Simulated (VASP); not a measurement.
# H22C11O5 in VASP: further runs

The runs below take H22C11O5 through single point, with PBE+D3(BJ).

All numbers are computed with VASP 6.6.1; they aren't measurements. Logs are shortened: lines on timing, memory, paths and dates and some standing lists are left out, and cuts for length are marked.

**1. The cell of the first run**

The cell holds a disordered packing, 38 atoms: a = 7.611 Å, b = 7.611 Å, c = 7.611 Å, α = 90.00°, β = 90.00°, γ = 90.00°.

**2. Single point, PBE+D3(BJ)**

INCAR

```
SYSTEM = H22C11O5
ALGO = Normal ; EDIFF = 1E-6
ENCUT = 520 ; GGA = PE
GGA_COMPAT = .FALSE. ; ISIF = 2
ISMEAR = -1 ; IVDW = 12
LASPH = .TRUE. ; LCHARG = .FALSE.
LREAL = Auto ; LWAVE = .FALSE.
NBANDS = 73 ; NELM = 120
PREC = Accurate ; SIGMA = 0.02
```

KPOINTS

```
k-points
0
G
  1 1 1
  0 0 0
```

POSCAR

```
H22C11O5
1.0
    7.6105120000      0.0000000000      0.0000000000
    0.0000000000      7.6105120000      0.0000000000
    0.0000000000      0.0000000000      7.6105120000
C H O
11 22 5
Direct
    0.8826738595      0.4861827956      0.7001105839
    0.7864779663      0.3931929941      0.5913268385
    0.4246889040      0.2431899457      0.8507574786
    0.3278754439      0.2289727682      0.6950649312
    0.1375860126      0.9639036112      0.2204450896
    0.0949870390      0.8534248419      0.0928715440
    0.4017338124      0.6140848342      0.1622624076
    0.7433928230      0.3404238769      0.1767817986
    0.6118379420      0.8884816160      0.5263377812
    0.3119106835      0.7192157374      0.7044992505
    0.7487275495     -0.0070166107      0.9465197611
    0.8482215126      0.6265938481      0.7344052542
    0.9792245252      0.4110892933      0.7498969846
    0.6880351808      0.4351349817      0.5033169910
    0.8299835806      0.2557383787      0.5659540383
    0.5710391101      0.2694693866      0.8259628262
    0.3894744532      0.2220481355      0.9855710102
    0.4044274551      0.2279347303      0.5838109184
    0.1990404851      0.1907756009      0.7246293022
    0.1703564754      1.1059702685      0.2081725908
    0.1279283181      0.9043543982      0.3579259845
    0.1283356494      0.8726876720     -0.0463306542
    0.0514288658      0.7290705277      0.1250638590
    0.3850595072      0.5467963259      0.0390906683
    0.5043813084      0.7240248751      0.1531171622
    0.6183158242      0.2746201570      0.1987776906
    0.8793232308      0.2543718478      0.2143219799
    0.6561187999      0.8283805347      0.6508366323
    0.5482154157      0.7994468703      0.4358576663
    0.3883969962      0.6673532609      0.5951504971
    0.3437350864      0.6401277601      0.8297470656
    0.6799411130     -0.0624399515      1.0720435103
    0.8031654112     -0.1197028531      0.8577609496
    0.3434197331      0.5557838947      0.2959853424
    0.7499364038      0.4945790769      0.1253397932
    0.6379071474      1.0478007262      0.4995458913
    0.2073973472      0.8341094528      0.6778124783
    0.7622614615      0.1458377570      0.9462569667
```

Potentials or basis: VASP PAW PBE potentials, release 64 (C, H, O).

Run with:

```bash
> cat potpaw_PBE.64/C/POTCAR potpaw_PBE.64/H/POTCAR potpaw_PBE.64/O/POTCAR > POTCAR
> mpirun -np 1 vasp_gam > vasp.out
```

OUTCAR:

```text
SYSTEM = H22C11O5
   EDIFF = 1E-6
   ENCUT = 520
   GGA = PE
   ISIF = 2
   ISMEAR = -1
   IVDW = 12
   LASPH = .TRUE.
   LREAL = Auto
   NELM = 120
   PREC = Accurate
 IVDW          = 12

 ion  position               nearest neighbor table
   1  0.883  0.486  0.700-  13 1.01  12 1.13   2 1.31
   2  0.786  0.393  0.591-  14 1.05  15 1.11   1 1.31
   3  0.425  0.243  0.851-  17 1.07  16 1.15   4 1.40
   4  0.328  0.229  0.695-  18 1.03  19 1.05   3 1.40
   5  0.138  0.964  0.220-  20 1.11  21 1.14   6 1.32
   6  0.095  0.853  0.093-  23 1.03  22 1.10   5 1.32
   7  0.402  0.614  0.162-  24 1.08  25 1.15  34 1.20
   8  0.743  0.340  0.177-  26 1.09  35 1.24  27 1.26
   9  0.612  0.888  0.526-  29 1.08  28 1.10  36 1.25
  10  0.312  0.719  0.704-  30 1.09  31 1.15  37 1.20
  11  0.749  0.993  0.947-  33 1.17  38 1.17  32 1.17
  12  0.848  0.627  0.734-   1 1.13
  13  0.979  0.411  0.750-   1 1.01
  14  0.688  0.435  0.503-   2 1.05
  15  0.830  0.256  0.566-   2 1.11
  16  0.571  0.269  0.826-   3 1.15
  17  0.389  0.222  0.986-   3 1.07
[... 19 lines left out ...]
  37  0.207  0.834  0.678-  10 1.20
  38  0.762  0.146  0.946-  11 1.17

  LATTYP: Found a simple cubic cell.
 ALAT       =     7.6105120000

  Lattice vectors:

 A1 = (   7.6105120000,   0.0000000000,   0.0000000000)
 A2 = (   0.0000000000,   7.6105120000,   0.0000000000)
 A3 = (   0.0000000000,   0.0000000000,   7.6105120000)

Analysis of symmetry for initial positions (statically):
=====================================================================
 Subroutine PRICEL returns:
 Original cell was already a primitive cell.

 Routine SETGRP: Setting up the symmetry group for a
 simple cubic supercell.

 Subroutine GETGRP returns: Found  1 space group operations
 (whereof  1 operations were pure point group operations)
 out of a pool of 48 trial point group operations.

The static configuration has the point symmetry C_1 .

Analysis of symmetry for dynamics (positions and initial velocities):
=====================================================================
 Subroutine PRICEL returns:
 Original cell was already a primitive cell.

 Routine SETGRP: Setting up the symmetry group for a
 simple cubic supercell.

 Subroutine GETGRP returns: Found  1 space group operations
 (whereof  1 operations were pure point group operations)
 out of a pool of 48 trial point group operations.

The dynamic configuration has the point symmetry C_1 .

 Subroutine INISYM returns: Found  1 space group operations
 (whereof  1 operations are pure point group operations),
 and found     1 'primitive' translations

----------------------------------------------------------------------------------------

                                     Primitive cell

  volume of cell :     440.8000

  direct lattice vectors                    reciprocal lattice vectors
     7.610512000  0.000000000  0.000000000     0.131397204  0.000000000  0.000000000
     0.000000000  7.610512000  0.000000000     0.000000000  0.131397204  0.000000000
     0.000000000  0.000000000  7.610512000     0.000000000  0.000000000  0.131397204

  length of vectors
     7.610512000  7.610512000  7.610512000     0.131397204  0.131397204  0.131397204

  position of ions in fractional coordinates (direct lattice)
     0.882673860  0.486182796  0.700110584
     0.786477966  0.393192994  0.591326839
     0.424688904  0.243189946  0.850757479
     0.327875444  0.228972768  0.695064931
     0.137586013  0.963903611  0.220445090
     0.094987039  0.853424842  0.092871544
[... 30 lines left out ...]
     0.207397347  0.834109453  0.677812478
     0.762261462  0.145837757  0.946256967

  ion indices of the primitive-cell ions
   primitive index   ion index
                 1           1
                 2           2
                 3           3
                 4           4
                 5           5
                 6           6
[... 30 lines left out ...]
                37          37
                38          38

----------------------------------------------------------------------------------------

 KPOINTS: k-points

Automatic generation of k-mesh.
 Grid dimensions read from file:
 generate k-points for:    1    1    1

 Generating k-lattice:

  Cartesian coordinates                     Fractional coordinates (reciprocal lattice)
     0.131397204  0.000000000  0.000000000     1.000000000  0.000000000  0.000000000
     0.000000000  0.131397204  0.000000000     0.000000000  1.000000000  0.000000000
     0.000000000  0.000000000  0.131397204     0.000000000  0.000000000  1.000000000

  Length of vectors
     0.131397204  0.131397204  0.131397204

  Shift w.r.t. Gamma in fractional coordinates (k-lattice)
     0.000000000  0.000000000  0.000000000

 Subroutine IBZKPT returns following result:
 ===========================================

 Found      1 irreducible k-points:

 Following reciprocal coordinates:
            Coordinates               Weight
  0.000000  0.000000  0.000000      1.000000
   k-points           NKPTS =      1   k-points in BZ     NKDIM =      1   number of bands    NBANDS=     73
   number of dos      NEDOS =    301   number of ions     NIONS =     38
   total plane-waves  NPLWV = 216000
   dimension x,y,z NGX =    60 NGY =   60 NGZ =   60
   dimension x,y,z NGXF=   120 NGYF=  120 NGZF=  120
   ions per type =              11  22   5
   NGX,Y,Z   is equivalent  to a cutoff of  13.11, 13.11, 13.11 a.u.
   NGXF,Y,Z  is equivalent  to a cutoff of  26.21, 26.21, 26.21 a.u.
 SYSTEM =  H22C11O5
   PREC   = accura    normal or accurate (medium, high low for compatibility)
   ISTART =      0    job   : 0-new  1-cont  2-samecut
   ICHARG =      2    charge: 1-file 2-atom 10-const
   ISPIN  =      1    spin polarized calculation?
   LNONCOLLINEAR =      F non collinear calculations
   LSORBIT =      F    spin-orbit coupling
   LASPH  =      T    aspherical Exc in radial PAW
   ENCUT  =  520.0 eV  38.22 Ry    6.18 a.u.  14.15 14.15 14.15*2*pi/ulx,y,z
   NELM   =    120;   NELMIN=  2; NELMDL= -5     # of ELM steps
   EDIFF  = 0.1E-05   stopping-criterion for ELM
   LREAL  =      T    real-space projection
   EDIFFG = 0.1E-04   stopping-criterion for IOM
   NSW    =      0    number of steps for IOM
[... 5 lines left out ...]
   TEBEG  =    0.0;   TEEND  =   0.0 temperature during run
   PSTRESS=    0.0 pullay stress
   NELECT =      96.0000    total number of electrons
   NUPDOWN=      -1.0000    fix difference up-down
   EMIN   =  10.00;   EMAX   =-10.00  energy-range for DOS
   EFERMI =   0.00;   METHOD = LEGACY
   ISMEAR =    -1;   SIGMA  =   0.02  broadening in eV -4-tet -1-fermi 0-gaus
   EFERMI_NEDOS =   21; number of points for ismear=-14 and -15
   IALGO  =     38    algorithm
   IMIX   =      4    mixing-type and parameters
     AMIX     =   0.40;   BMIX     =  1.00
     AMIX_MAG =   1.60;   BMIX_MAG =  1.00
  volume/ion in A,a.u.               =      11.60        78.28
  Fermi-wavevector in a.u.,A,eV,Ry     =   0.984959  1.861302 13.199606  0.970144
  Thomas-Fermi vector in A             =   2.116230
   LORBIT       =      0    0 simple, 1 ext, 2 COOP (PROOUT), +10 PAW based schemes
   GGA     = PE    functional components
   LHFCALC =     F    Hartree Fock is set to
   AEXX    =    0.0000 exact exchange contribution
   IVDW    =    12    specifies the selected vdW correction
   LEPSILON=     F    determine dielectric tensor
   LRPA    =     F    only Hartree local field effects (RPA)
 non-spin polarized calculation
  energy-cutoff  :      520.00
  volume of cell :      440.80
 maximum number of plane-waves:      5919
 NGX is ok and might be reduce to    60

 number of electron      95.9999995 magnetization

 Free energy of the ion-electron system (eV)
  ---------------------------------------------------
  ext. energy  EPLUGINS =         0.00000000
  ---------------------------------------------------
  free energy    TOTEN  =      -204.30248154 eV

  energy without entropy =     -204.30248154  energy(sigma->0) =     -204.30248154

 E-fermi :  -2.0549     XC(G=0):  -6.7695

 val. band max:       -2.5700257268   @ k =   0.0000   0.0000   0.0000
 cond. band min:       0.0455147174   @ k =   0.0000   0.0000   0.0000
 fundamental gap:      2.6155404441
 Fermi energy:        -2.0549127740

 k-point     1 :       0.0000    0.0000    0.0000
  band No.  band energies     occupation
      1     -24.4391      2.00000
      2     -23.7304      2.00000
      3     -23.4849      2.00000
      4     -23.1462      2.00000
      5     -22.6014      2.00000
      6     -15.5272      2.00000
[... 52 lines left out ...]
     59       4.1153      0.00000
     60       4.3990      0.00000
 [bands above 60 left out]

------------------------ aborting loop because EDIFF is reached ----------------------------------------

 Edisp (eV)   -1.76862

 E8    (eV) :    -0.4114

  FORCE on cell =-STRESS in cart. coord.  units (eV):
  Direction    XX          YY          ZZ          XY          YZ          ZX
  --------------------------------------------------------------------------------------
  -------------------------------------------------------------------------------------
  Total       3.66201     1.65581     6.16858     2.33861     1.17295     0.66660
  in kB      13.31033     6.01839    22.42097     8.50016     4.26333     2.42291
  external pressure =       13.92 kB  Pullay stress =        0.00 kB

 VOLUME and BASIS-vectors are now :
 -----------------------------------------------------------------------------
  energy-cutoff  :      520.00
  volume of cell :      440.80
      direct lattice vectors                 reciprocal lattice vectors
     7.610512000  0.000000000  0.000000000     0.131397204  0.000000000  0.000000000
     0.000000000  7.610512000  0.000000000     0.000000000  0.131397204  0.000000000
     0.000000000  0.000000000  7.610512000     0.000000000  0.000000000  0.131397204

 POSITION                                       TOTAL-FORCE (eV/Angst)
 -----------------------------------------------------------------------------------
      6.71760      3.70010      5.32820        -2.811137      2.913153     -0.805810
      5.98550      2.99240      4.50030         0.940528     -1.665916     -0.956771
      3.23210      1.85080      6.47470         1.420787      0.584834     -3.872294
      2.49530      1.74260      5.28980         1.537174      0.144917      6.024135
      1.04710      7.33580      1.67770        -0.334914      0.111522      1.988179
      0.72290      6.49500      0.70680         1.298552      1.431616     -1.492061
[... 30 lines left out ...]
      1.57840      6.34800      5.15850        -1.095331      1.010045      0.531070
      5.80120      1.10990      7.20150         1.468399      3.692211     -1.675263
 -----------------------------------------------------------------------------------
    total drift:                                0.000061     -0.026439     -0.001645

  FREE ENERGIE OF THE ION-ELECTRON SYSTEM (eV)
  ---------------------------------------------------
  free  energy   TOTEN  =      -206.0711035603 eV

  energy  without entropy=     -206.0711035603  energy(sigma->0) =     -206.07110356
```

Run time: 71 s. Hardware: 1 thread of Intel Xeon (Emerald Rapids), shared host; peak memory 0.52 GiB.

What came out:

```yaml
Free_energy: -206.0711 eV
Pressure: 1.4 GPa
Largest_force: 6.219 eV/Å
Band_gap_on_the_k_mesh: 2.62 eV
Dispersion_energy_per_atom: -0.047 eV
```

Forces in eV/Å, atoms in the order of the input:
```
C   -2.811  2.913 -0.806
C    0.941 -1.666 -0.957
C    1.421  0.585 -3.872
C    1.537  0.145  6.024
C   -0.335  0.112  1.988
C    1.299  1.432 -1.492
C    2.271  1.004 -0.577
C    2.688  0.499  0.123
C    0.928  2.519  0.139
C    1.071 -1.838  0.247
C   -0.746 -5.562  2.644
H    0.753 -1.138 -0.090
H    2.953 -1.066  2.187
H   -1.259  0.685 -0.420
H   -0.364  0.641  0.165
H   -1.717 -0.030  0.531
H   -0.738  0.020  0.444
H    0.508  0.215 -2.391
H   -1.788 -0.414 -0.941
H    0.193 -0.786 -0.072
H   -0.007  1.081 -0.931
H   -0.567  0.422  0.049
H   -0.691 -2.200  0.538
H   -0.532 -0.458 -1.201
H   -0.830 -0.221  0.277
H   -0.390 -0.388  0.280
H   -2.307  1.543 -0.498
H    0.045 -0.141  0.210
H   -0.369 -0.299 -0.817
H    0.400 -0.383 -0.702
H   -0.715  0.927 -0.297
H    0.301 -0.258 -1.080
H   -0.268  1.553  0.170
O   -0.703 -0.410  1.816
O   -0.013 -1.393  0.494
O   -0.530 -2.348 -0.042
O   -1.095  1.010  0.531
O    1.468  3.692 -1.675
```

Caveat: the k points lie up to 0.83 Å⁻¹ apart.

[end of part 1 of 2]
